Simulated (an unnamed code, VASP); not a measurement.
## WS2 in VASP and in the unnamed code

```xyz
3
Lattice="1.5628 0.9023 5.1699 -1.5628 0.9023 5.1699 0.0000 -1.8046 5.1699" Properties=species:S:1:pos:R:3 pbc="T T T"
W     0.0000    0.0000   15.4994
S     0.0000    0.0000   11.6753
S     0.0000    0.0000    8.9828
```

Alike in both runs: task single point; functional PBE; dispersion D3(BJ); k mesh 12 × 12 × 12; occupations gaussian, width 0.05 eV; no spin polarisation.

|  | VASP | unnamed code |
| --- | --- | --- |
| version | VASP 6.6.1 | unnamed code |
| potentials or method | VASP PAW PBE potentials, release 64 (W_sv, S) | scalar-relativistic, plane waves, PAW |
| plane-wave cutoff (eV) | 520 | 420 |
| valence electrons in the cell | 26 | 26 |

```csv
,VASP,unnamed code,unnamed code less VASP
gap on the k mesh at the Fermi level (eV),none,none,-
rms of the force components (eV/Å),2.738,2.746,+0.0085
```

Atom by atom the forces differ by 0.008 eV/Å (rms over components). A gap of «none» marks a metal or a gap that the smearing closes.

Neither program's run includes spin-orbit coupling.

How long it took:

- unnamed code: 17 s of wall time on 1 thread of an Arm Neoverse V1, started by `dft run input.yaml --threads 1 --pin off --max-ram 2048MiB --backend cpu --events-out ev --progress --plain --runs-dir out`.

Each run was timed once on a shared host, so it is rough. A time includes anything else that the run computed. The unnamed code was a development build. These times show the scale of the cost.
